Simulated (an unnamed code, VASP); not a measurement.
Sc in VASP and in the unnamed code

INCAR

```
SYSTEM = Sc
  ALGO = Fast
  EDIFF = 1E-6
  ENCUT = 520
  GGA = PE
  ISIF = 2
  ISMEAR = 0
  LASPH = .True.
  LCHARG = .False.
  LREAL = .False.
  LWAVE = .False.
  NBANDS = 12
  NELM = 100
  PREC = Accurate
  SIGMA = 0.15
```

KPOINTS

```
k-points
0
Gamma
  20 20 20
  0 0 0
```

POSCAR

```
Sc
1.0
    0.0000000000      2.0803690726      2.7044797944
    2.0803690726      0.0000000000      2.7044797944
    2.0803690726      2.0803690726      0.0000000000
Sc
1
Direct
    0.0000000000      0.0000000000      0.0000000000
```

Input for the unnamed code:

```yaml
crystal:
  lattice:
    - [0.0, 2.0803690726, 2.7044797944]
    - [2.0803690726, 0.0, 2.7044797944]
    - [2.0803690726, 2.0803690726, 0.0]
  atoms:
    - { symbol: Sc, position: [0.0, 0.0, 0.0] }
basis:
  ecutwfc: 420
kpoints:
  mp_grid: { grid: [20, 20, 20] }
hamiltonian:
  xc: pbe
scf:
  occupations: { method: gaussian, width: 0.15 }
output:
  forces: true
  stress: true
  eigenvalues: true
```

Alike in both runs: task single point; functional PBE; k mesh 20 × 20 × 20; occupations gaussian, width 0.15 eV; no spin polarisation.

|  | VASP | unnamed code |
| --- | --- | --- |
| version | VASP 6.6.1 | unnamed code |
| potentials or method | VASP PAW PBE potentials, release 64 (Sc_sv) | scalar-relativistic, plane waves, PAW |
| plane-wave cutoff (eV) | 520 | 420 |
| valence electrons in the cell | 11 | 11 |

```csv
,VASP,unnamed code,unnamed code less VASP
gap on the k mesh at the Fermi level (eV),none,none,-
pressure (GPa),2.7,2.7,-0.01
"traceless stress, the component that is largest in VASP (GPa)",-7.12,-7.09,+0.025
```

A gap of «none» marks a metal or a gap that the smearing closes.

Time and hardware:

|  | VASP | unnamed code |
| --- | --- | --- |
| wall time | not given | 10 s |
| run on | 1 core | 1 thread |
| processor | Intel Xeon Platinum 8259CL (Skylake/Cascade Lake) | not recorded |
| launch command | `mpirun -np 1 vasp_std > vasp.out` | `dft run input.yaml --threads 1 --pin off --max-ram 1228MiB --backend cpu --events-out ev --progress --plain --runs-dir out` |

Each run was timed once on a host shared with other jobs, which can slow it. A run may also have computed things that aren't shown. The unnamed code was a development build. These times show the scale of the cost.
